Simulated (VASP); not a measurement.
Set up this calculation in VASP 6.6.1, as the native input.

```yaml
Task: single point
Functional: r2SCAN
Potentials_or_basis: VASP PAW PBE potentials, release 64 (Hf_pv, Nb_sv, O)
Cutoff: 660 eV
k_mesh: 6 × 6 × 10
Occupations: gaussian, width 0.1 eV
Spin: no spin polarisation
Dipole_correction: no
Further_INCAR_settings: ALGO = Normal; EDIFF = 1e-06; NBANDS = 42
```

The system is HfNb3O3.

```
Hf Nb O
1.0
     6.16033    0.00000    0.00000
    -3.08017    5.33500    0.00000
     0.00000    0.00000    2.87004
Hf Nb O
1 3 3
Direct
  0.33333 0.66667 0.50000
  0.82132 0.17868 0.00000
  0.82132 0.64263 0.00000
  0.35737 0.17868 0.00000
  0.13844 0.86156 0.50000
  0.13844 0.27689 0.50000
  0.72311 0.86156 0.50000
```

These files were run (other wordings do the same):

POSCAR

```
HfNb3O3
1.0
    6.1603317704      0.0000000000      0.0000000000
   -3.0801658852      5.3350038089      0.0000000000
    0.0000000000      0.0000000000      2.8700368422
Hf Nb O
1 3 3
Direct
    0.3333333333      0.6666666667      0.5000000000
    0.8213154862      0.1786845138      0.0000000000
    0.8213154862      0.6426309724      0.0000000000
    0.3573690276      0.1786845138      0.0000000000
    0.1384447138      0.8615552862      0.5000000000
    0.1384447138      0.2768894276      0.5000000000
    0.7231105724      0.8615552862      0.5000000000
```

INCAR.step1

```
  PREC = Accurate
  ENCUT = 660
  ISMEAR = 0
  SIGMA = 0.1
  LREAL = False
  LASPH = True
  NELM = 120
  NBANDS = 42
  GGA = PE
  ALGO = Normal
  EDIFF = 1E-5
  LWAVE = True
  LCHARG = False
  GGA_COMPAT = False
```

INCAR.step2

```
  PREC = Accurate
  ENCUT = 660
  EDIFF = 1E-6
  ISMEAR = 0
  SIGMA = 0.1
  LREAL = False
  LASPH = True
  NELM = 120
  ALGO = Normal
  ISIF = 2
  LWAVE = False
  LCHARG = True
  METAGGA = R2SCAN
  LMIXTAU = True
  LELF = True
  LVHAR = True
  NBANDS = 42
  ISTART = 1
  GGA_COMPAT = False
```

KPOINTS

```
regular mesh
0
Gamma
  6 6 10
```

Potentials or basis: VASP PAW PBE potentials, release 64 (Hf_pv, Nb_sv, O).

The run is started by

```sh
$ cat potpaw_PBE.64/Hf_pv/POTCAR potpaw_PBE.64/Nb_sv/POTCAR potpaw_PBE.64/O/POTCAR > POTCAR
$ cp INCAR.step1 INCAR
$ mpirun -np 1 vasp_std > vasp.out
$ cp INCAR.step2 INCAR
$ mpirun -np 1 vasp_std > vasp.out
```

It gave:

```
Pressure               : -3.6 GPa
Largest force          : 0.212 eV/Å
Band gap on the k mesh : zero (an odd number of electrons rules out a gap without spin polarisation)
```

Caveat: the cell stands under tension; the PAW data sets were made with another functional, which shifts forces and pressure a little; spin-orbit coupling is left out, which moves the levels of the heavy elements; an odd number of electrons without spin polarisation forces a metal; a magnetic or distorted state may lie lower.

Run time: 16 min on 1 thread of Oxide Virtual Turin-like Processor (shared host), peak memory 0.38 GiB.
